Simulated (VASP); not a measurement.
# Se (R-3m) in VASP: further runs

The runs below take Se through single point, relaxation of cell and atoms, with PBEsol.

Everything below comes from runs of VASP 6.6.1. Logs are shortened: lines on timing, memory, paths and dates and some standing lists are left out, and cuts for length are marked.

### Step 1. The cell of the first run

The structure is trigonal, space group R-3m (No. 166). The conventional cell has a = 3.903 Å, b = 3.903 Å, c = 2.769 Å, α = 90.00°, β = 90.00°, γ = 120.00°. Within 3.2 Å of Se (site symmetry -3m) lie 14 Se at 2.44 to 2.91 Å.

### Step 2. Single point, PBEsol

File INCAR:

```
PREC     = Accurate       # precision mode
ENCUT    = 500            # plane-wave cutoff, eV
EDIFF    = 1E-6           # SCF threshold, eV
ISMEAR   = 0              # smearing method
SIGMA    = 0.1            # smearing width, eV
LREAL    = False          # projectors in reciprocal space
LASPH    = True           # aspherical terms in the spheres
NELM     = 120            # most SCF steps
ALGO     = Normal         # electronic algorithm
ISIF     = 2              # what is computed and relaxed
LWAVE    = False          # write WAVECAR
LCHARG   = True           # write CHGCAR
GGA      = PS             # functional
LELF     = True           # ELF
LVHAR    = True         
NBANDS   = 9              # bands
GGA_COMPAT= False
```

File KPOINTS:

```
regular mesh
0
Gamma
  9 9 9
```

File POSCAR:

```
Se
1.0
    1.9514954496      1.1266964231      0.9231268972
   -1.9514954496      1.1266964231      0.9231268972
    0.0000000000     -2.2533928463      0.9231268972
Se
1
Direct
    0.0000000000      0.0000000000      0.0000000000
```

Potentials or basis: VASP PAW PBE potentials, release 64 (Se).

Command:

```sh
> cat potpaw_PBE.64/Se/POTCAR > POTCAR
> mpirun -np 1 vasp_std > vasp.out
```

OUTCAR:

```text
PREC = Accurate
   ENCUT = 500
   EDIFF = 1E-6
   ISMEAR = 0
   LREAL = False
   LASPH = True
   NELM = 120
   ISIF = 2
   GGA = PS

 ion  position               nearest neighbor table
   1  0.000  0.000  0.000-

  LATTYP: Found a trigonal (rhomboedric) cell.
 ALAT       =     2.4351473442
 COS(alpha) =    -0.2844422803

  Lattice vectors:

 A1 = (   1.9514954496,   1.1266964231,   0.9231268972)
 A2 = (  -1.9514954496,   1.1266964231,   0.9231268972)
 A3 = (   0.0000000000,  -2.2533928463,   0.9231268972)

Analysis of symmetry for initial positions (statically):
=====================================================================
 Subroutine PRICEL returns:
 Original cell was already a primitive cell.

 Routine SETGRP: Setting up the symmetry group for a
 trigonal (rhombohedral) supercell.

 Subroutine GETGRP returns: Found 12 space group operations
 (whereof 12 operations were pure point group operations)
 out of a pool of 12 trial point group operations.

The static configuration has the point symmetry D_3d.

Analysis of symmetry for dynamics (positions and initial velocities):
=====================================================================
 Subroutine PRICEL returns:
 Original cell was already a primitive cell.

 Routine SETGRP: Setting up the symmetry group for a
 trigonal (rhombohedral) supercell.

 Subroutine GETGRP returns: Found 12 space group operations
 (whereof 12 operations were pure point group operations)
 out of a pool of 12 trial point group operations.

The dynamic configuration has the point symmetry D_3d.

 Subroutine INISYM returns: Found 12 space group operations
 (whereof 12 operations are pure point group operations),
 and found     1 'primitive' translations

----------------------------------------------------------------------------------------

                                     Primitive cell

  volume of cell :      12.1783

  direct lattice vectors                    reciprocal lattice vectors
     1.951495450  1.126696423  0.923126897     0.256213767  0.147925087  0.361091562
    -1.951495450  1.126696423  0.923126897    -0.256213767  0.147925087  0.361091562
     0.000000000 -2.253392846  0.923126897     0.000000000 -0.295850174  0.361091562

  length of vectors
     2.435147344  2.435147344  2.435147344     0.466813070  0.466813070  0.466813070

  position of ions in fractional coordinates (direct lattice)
     0.000000000  0.000000000  0.000000000

  ion indices of the primitive-cell ions
   primitive index   ion index
                 1           1

----------------------------------------------------------------------------------------

 KPOINTS: regular mesh

Automatic generation of k-mesh.
 Grid dimensions read from file:
 generate k-points for:    9    9    9

 Generating k-lattice:

  Cartesian coordinates                     Fractional coordinates (reciprocal lattice)
     0.028468196  0.016436121  0.040121285     0.111111111  0.000000000  0.000000000
    -0.028468196  0.016436121  0.040121285     0.000000000  0.111111111  0.000000000
     0.000000000 -0.032872242  0.040121285    -0.000000000 -0.000000000  0.111111111

  Length of vectors
     0.051868119  0.051868119  0.051868119

  Shift w.r.t. Gamma in fractional coordinates (k-lattice)
     0.000000000  0.000000000  0.000000000

 Subroutine IBZKPT returns following result:
 ===========================================

 Found     85 irreducible k-points:

 Following reciprocal coordinates:
            Coordinates               Weight
  0.000000  0.000000  0.000000      1.000000
  0.111111  0.000000 -0.000000      6.000000
  0.222222  0.000000  0.000000      6.000000
  0.333333 -0.000000 -0.000000      6.000000
  0.444444  0.000000  0.000000      6.000000
  0.111111  0.111111 -0.000000      6.000000
[... 16 lines left out ...]
 -0.333333  0.333333  0.000000      6.000000
  0.444444  0.444444  0.000000      6.000000
 [... further k-points ...]
   k-points           NKPTS =     85   k-points in BZ     NKDIM =     85   number of bands    NBANDS=      9
   number of dos      NEDOS =    301   number of ions     NIONS =      1
   total plane-waves  NPLWV =   5832
   dimension x,y,z NGX =    18 NGY =   18 NGZ =   18
   dimension x,y,z NGXF=    36 NGYF=   36 NGZF=   36
   ions per type =               1
   NGX,Y,Z   is equivalent  to a cutoff of  12.29, 12.29, 12.29 a.u.
   NGXF,Y,Z  is equivalent  to a cutoff of  24.58, 24.58, 24.58 a.u.
 SYSTEM =  unknown system
   PREC   = accura    normal or accurate (medium, high low for compatibility)
   ISTART =      0    job   : 0-new  1-cont  2-samecut
   ICHARG =      2    charge: 1-file 2-atom 10-const
   ISPIN  =      1    spin polarized calculation?
   LNONCOLLINEAR =      F non collinear calculations
   LSORBIT =      F    spin-orbit coupling
   LASPH  =      T    aspherical Exc in radial PAW
   ENCUT  =  500.0 eV  36.75 Ry    6.06 a.u.   4.44  4.44  4.44*2*pi/ulx,y,z
   NELM   =    120;   NELMIN=  2; NELMDL= -5     # of ELM steps
   EDIFF  = 0.1E-05   stopping-criterion for ELM
   LREAL  =      F    real-space projection
   EDIFFG = 0.1E-04   stopping-criterion for IOM
   NSW    =      0    number of steps for IOM
   IBRION =     -1    ionic relax: 0-MD 1-quasi-New 2-CG
   NFREE  =      0    steps in history (QN), initial steepest desc. (CG)
   ISIF   =      2    stress and relaxation
   ISYM   =      2    0-nonsym 1-usesym 2-fastsym
   POTIM  = 0.5000    time-step for ionic-motion
   TEBEG  =    0.0;   TEEND  =   0.0 temperature during run
   PSTRESS=    0.0 pullay stress
   NELECT =       6.0000    total number of electrons
   NUPDOWN=      -1.0000    fix difference up-down
   EMIN   =  10.00;   EMAX   =-10.00  energy-range for DOS
   EFERMI =   0.00;   METHOD = LEGACY
   ISMEAR =     0;   SIGMA  =   0.10  broadening in eV -4-tet -1-fermi 0-gaus
   EFERMI_NEDOS =   21; number of points for ismear=-14 and -15
   IALGO  =     38    algorithm
   IMIX   =      4    mixing-type and parameters
     AMIX     =   0.40;   BMIX     =  1.00
     AMIX_MAG =   1.60;   BMIX_MAG =  1.00
  volume/ion in A,a.u.               =      12.18        82.18
  Fermi-wavevector in a.u.,A,eV,Ry     =   1.292993  2.443403 22.746644  1.671831
  Thomas-Fermi vector in A             =   2.424666
   LORBIT       =      0    0 simple, 1 ext, 2 COOP (PROOUT), +10 PAW based schemes
   GGA     = PS    functional components
   LHFCALC =     F    Hartree Fock is set to
   AEXX    =    0.0000 exact exchange contribution
   IVDW    =     0    specifies the selected vdW correction
   LEPSILON=     F    determine dielectric tensor
   LRPA    =     F    only Hartree local field effects (RPA)
 non-spin polarized calculation
 Gauss-broadening in eV      SIGMA  =   0.10
  energy-cutoff  :      500.00
  volume of cell :       12.18
 maximum number of plane-waves:       319
 NGX is ok and might be reduce to    18

 number of electron       5.9999999 magnetization

 Free energy of the ion-electron system (eV)
  ---------------------------------------------------
  ext. energy  EPLUGINS =         0.00000000
  ---------------------------------------------------
  free energy    TOTEN  =        -1.74709499 eV

  energy without entropy =       -1.74467496  energy(sigma->0) =       -1.74588497

 E-fermi :  13.2189     XC(G=0): -13.1357

 val. band max:       13.1965312478   @ k =  -0.2222   0.2222   0.0000
 cond. band min:      13.2488908009   @ k =  -0.4444   0.4444   0.2222
 fundamental gap:      0.0523595531
 Fermi energy:        13.2189078295

 k-point     1 :       0.0000    0.0000    0.0000
  band No.  band energies     occupation
      1      -9.1930      2.00000
      2      17.8737      0.00000
      3      20.2569      0.00000
      4      20.2569      0.00000
      5      25.0478      0.00000
      6      25.0478      0.00000
      7      27.7673      0.00000
      8      31.9791      0.00000
      9      31.9792      0.00000

 k-point     2 :       0.1111    0.0000   -0.0000
  band No.  band energies     occupation
      1      -8.8012      2.00000
      2      15.5115      0.00000
      3      18.3271      0.00000
      4      19.7550      0.00000
      5      24.9242      0.00000
      6      26.5926      0.00000
      7      28.4349      0.00000
      8      30.7892      0.00000
      9      31.4251      0.00000

 k-point     3 :       0.2222    0.0000    0.0000
  band No.  band energies     occupation
      1      -7.6333      2.00000
      2      10.4591      2.00000
      3      16.8746      0.00000
      4      18.8516      0.00000
      5      23.7565      0.00000
      6      25.0313      0.00000
      7      31.2193      0.00000
      8      31.5779      0.00000
      9      33.3631      0.00000

 k-point     4 :       0.3333   -0.0000   -0.0000
  band No.  band energies     occupation
      1      -5.7321      2.00000
      2       5.6348      2.00000
      3      15.8001      0.00000
      4      18.1564      0.00000
      5      22.2703      0.00000
      6      23.4644      0.00000
      7      33.1550      0.00000
      8      35.3245      0.00000
      9      35.7483      0.00000

 k-point     5 :       0.4444    0.0000    0.0000
  band No.  band energies     occupation
      1      -3.3915      2.00000
      2       1.7838      2.00000
      3      15.2261      0.00000
      4      17.8229      0.00000
      5      21.3722      0.00000
      6      22.6443      0.00000
      7      35.7389      0.00000
      8      37.5124      0.00000
      9      39.4079      0.00000

 k-point     6 :       0.1111    0.1111   -0.0000
  band No.  band energies     occupation
      1      -8.1085      2.00000
      2      13.3763      0.02601
      3      14.7591      0.00000
      4      17.9537      0.00000
      5      25.7711      0.00000
      6      27.9484      0.00000
      7      30.3653      0.00000
      8      31.4450      0.00000
      9      34.1534      0.00000
[... 169 lines left out ...]
 k-point    21 :       0.4444    0.3333    0.0000
  band No.  band energies     occupation
      1      -0.9853      2.00000
      2       3.5252      2.00000
      3       6.4719      2.00000
      4      16.6649      0.00000
      5      25.0191      0.00000
      6      25.6571      0.00000
      7      29.9131      0.00000
      8      32.9018      0.00000
      9      38.1358      0.00000

 k-point    22 :      -0.4444    0.3333   -0.0000
  band No.  band energies     occupation
      1      -3.1413      2.00000
      2       5.3814      2.00000
      3       9.7821      2.00000
      4      17.7069      0.00000
      5      20.9265      0.00000
      6      24.4033      0.00000
      7      29.2594      0.00000
      8      33.9085      0.00000
      9      36.2668      0.00000

 k-point    23 :      -0.3333    0.3333    0.0000
  band No.  band energies     occupation
      1      -4.8996      2.00000
      2       7.8569      2.00000
      3      12.4072      2.00000
      4      18.6831      0.00000
      5      18.7297      0.00000
      6      24.2065      0.00000
      7      29.2484      0.00000
      8      30.6006      0.00000
      9      38.9373      0.00000

 k-point    24 :       0.4444    0.4444    0.0000
  band No.  band energies     occupation
      1      -0.3511      2.00000
      2       1.8894      2.00000
      3       9.1253      2.00000
      4      17.3927      0.00000
      5      20.5542      0.00000
      6      24.1464      0.00000
      7      32.1257      0.00000
      8      32.4067      0.00000
      9      37.0766      0.00000

 [... further k-points ...]

------------------------ aborting loop because EDIFF is reached ----------------------------------------

  FORCE on cell =-STRESS in cart. coord.  units (eV):
  Direction    XX          YY          ZZ          XY          YZ          ZX
  --------------------------------------------------------------------------------------
  -------------------------------------------------------------------------------------
  Total        8.5052438      8.5052438      8.4923435      0.0000000     -0.0000000      0.0000000
  in kB     1118.9488528   1118.9488527   1117.2516848      0.0000000     -0.0000000      0.0000000
  external PRESSURE =    1118.3831301 kB  Pullay stress =       0.0000000 kB

 VOLUME and BASIS-vectors are now :
 -----------------------------------------------------------------------------
  energy-cutoff  :      500.00
  volume of cell :       12.18
      direct lattice vectors                 reciprocal lattice vectors
     1.951495450  1.126696423  0.923126897     0.256213767  0.147925087  0.361091562
    -1.951495450  1.126696423  0.923126897    -0.256213767  0.147925087  0.361091562
     0.000000000 -2.253392846  0.923126897     0.000000000 -0.295850174  0.361091562

 POSITION                                       TOTAL-FORCE (eV/Angst)
 -----------------------------------------------------------------------------------
      0.00000      0.00000      0.00000         0.000000      0.000000      0.000000
 -----------------------------------------------------------------------------------
    total drift:                               -0.000000     -0.000000     -0.000000

  FREE ENERGIE OF THE ION-ELECTRON SYSTEM (eV)
  ---------------------------------------------------
  free  energy   TOTEN  =        -1.7470949892 eV

  energy  without entropy=       -1.7446749550  energy(sigma->0) =       -1.74588497
```

Run time: 8.4 s. Hardware: 1 thread of Intel Xeon 8481C, shared host; peak memory 0.12 GiB.

Results:

* Free energy: -1.7471 eV
* Pressure: 111.8 GPa
* Band gap on the k mesh: zero (bands 3 and 4 overlap by 13.10 eV)

Stress tensor (GPa, compression positive):
```
111.89   0.00   0.00
  0.00 111.89   0.00
  0.00   0.00 111.73
```

Levels at points of the mesh, in eV from the Fermi level:
```tsv
k point	band 1	band 2	band 3	band 4	band 5	band 6	band 7	band 8
(0.00, 0.00, 0.00)	-22.41	4.65	7.04	7.04	11.83	11.83	14.55	18.76
```

Caveat: the cell stands under pressure; the PAW data sets were made with another functional, which shifts forces and pressure a little.

### Step 3. Relaxation of cell and atoms, PBEsol, target pressure 110 GPa, at which the enthalpy is minimised

File INCAR:

```
SYSTEM = Se
PREC     = Accurate       ! precision mode
ENCUT    = 500            ! plane-wave cutoff, eV
EDIFF    = 1E-7           ! SCF threshold, eV
ISMEAR   = 0              ! smearing method
SIGMA    = 0.1            ! smearing width, eV
LREAL    = .FALSE.        ! projectors in reciprocal space
LASPH    = .TRUE.         ! aspherical terms in the spheres
NELM     = 120            ! most SCF steps
ALGO     = Normal         ! electronic algorithm
ISIF     = 3              ! what is computed and relaxed
LWAVE    = .FALSE.        ! write WAVECAR
LCHARG   = .FALSE.        ! write CHGCAR
GGA      = PS             ! functional
IBRION   = 2              ! ionic algorithm
NSW      = 80             ! ionic steps
EDIFFG   = -0.05          ! ionic threshold
PSTRESS  = 1100.0       
GGA_COMPAT= .FALSE.      
NELMIN   = 4
```

File KPOINTS:

```
Automatic mesh
0
G
  9 9 9
  0 0 0
```

POSCAR is that of step 2.

Potentials or basis: VASP PAW PBE potentials, release 64 (Se).

Command:

```sh
> cat potpaw_PBE.64/Se/POTCAR > POTCAR
> mpirun -np 1 vasp_std > vasp.out
```

Run time: 13 s. Hardware: 1 thread of Intel Xeon 8481C, shared host; peak memory 0.12 GiB.

The run converged. Its results:

- Free energy: -1.7794 eV
- Relaxed volume: 12.22 Å³/atom
- Relaxed cell: a = 2.438 Å, b = 2.438 Å, c = 2.438 Å, α = 106.53°, β = 106.53°, γ = 106.53°
- Space group after relaxing (to 0.1 Å): R-3m (No. 166)
- Energy change on relaxing (the run minimises the enthalpy): -32.3 meV/atom
- Ionic steps: 3
- Pressure after relaxing: 110.0 GPa
- Band gap on the k mesh: zero (bands 3 and 4 overlap by 13.03 eV)

Step by step:
| step | energy change (eV) | largest force (eV/Å) | pressure (GPa) | volume (Å³) |
| --- | --- | --- | --- | --- |
| 1 | 0.0000 | 0.0000 | 111.84 | 12.18 |
| 2 | -0.1660 | 0.0000 | 102.38 | 12.43 |
| 3 | -0.0323 | 0.0000 | 110.00 | 12.22 |

Final structure:
```
Se
1.0
     1.95406    1.12818    0.92423
    -1.95406    1.12818    0.92423
     0.00000   -2.25636    0.92423
Se
1
Direct
  0.00000 0.00000 0.00000
```

Levels at points of the mesh, in eV from the Fermi level:
```
           k point  band 1  band 2  band 3  band 4  band 5  band 6  band 7
(0.00, 0.00, 0.00)  -22.35    4.63    7.01    7.01   11.83   11.83   14.53
```

Caveat: the cell is relaxed towards a set pressure, so the run minimises the enthalpy, not the energy; the PAW data sets were made with another functional, which shifts forces and pressure a little.

The gap in the log of VASP goes by the Fermi energy; the results here count the filled bands.